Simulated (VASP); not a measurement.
Set up this calculation in VASP 6.6.1, as the native input.

| Item | Value |
| --- | --- |
| Task | single point |
| Functional | PBE |
| Potentials or basis | VASP PAW PBE potentials, release 64 (Se, Fe, Mn_pv) |
| Cutoff | 520 eV |
| k mesh | 9 × 9 × 3 |
| Occupations | fermi-dirac, width 0.05 eV |
| Spin | collinear spin, ferrimagnetic start |
| Starting moments | [0.0, 0.0, 0.0, 3.0, -2.0, 4.0] μB |
| Dipole correction | no |
| Further INCAR settings | ALGO = Normal; EDIFF = 1e-06; NBANDS = 39 |

The structure of Mn2FeSe3 lies in POSCAR:

```
Mn2FeSe3
1.0
    3.5257490756      0.0000000000      0.0000000000
   -1.7628745378      3.0533882668      0.0000000000
    0.0000000000      0.0000000000      8.5645230000
Se Fe Mn
3 1 2
Direct
    0.0000000000      0.0000000000      0.5000000000
    0.6666666667      0.3333333333      0.8394020000
    0.3333333333      0.6666666667      0.1605980000
    0.0000000000      0.0000000000      0.0000000000
    0.6666666667      0.3333333333      0.3332160000
    0.3333333333      0.6666666667      0.6667840000
```

The input as run:

INCAR

```
PREC = Accurate
ENCUT = 520
EDIFF = 1E-6
ISMEAR = -1
SIGMA = 0.05
LREAL = F
LASPH = T
NELM = 150
ALGO = Normal
ISIF = 2
LWAVE = F
LCHARG = F
ISPIN = 2
MAGMOM = 0 0 0 3 -2 4
LORBIT = 11
LMAXMIX = 4
GGA = PE
NBANDS = 39
```

KPOINTS

```
regular mesh
0
Gamma
  9 9 3
```

Potentials or basis: VASP PAW PBE potentials, release 64 (Se, Fe, Mn_pv).

The run is started by

```bash
$ cat potpaw_PBE.64/Se/POTCAR potpaw_PBE.64/Fe/POTCAR potpaw_PBE.64/Mn_pv/POTCAR > POTCAR
$ mpirun -np 1 vasp_std > vasp.out
```

Results of the run:

| Property | Result |
| --- | --- |
| Pressure | 18.0 GPa |
| Largest force | 0.550 eV/Å |
| Net moment | 2.48 μB per cell |
| Site moments | Se -0.00, +0.03, +0.01; Fe +2.46; Mn -3.69, +3.61 μB |
| Valence electrons inside the program's atomic spheres | Se 4.02, 3.96, 3.98; Fe 7.13; Mn 11.62, 11.61 |

Caveat: the cell stands under pressure.

It took 3.9 min on 1 thread of AMD EPYC 9R14 (Zen 4), on a shared host, peak memory 0.34 GiB.
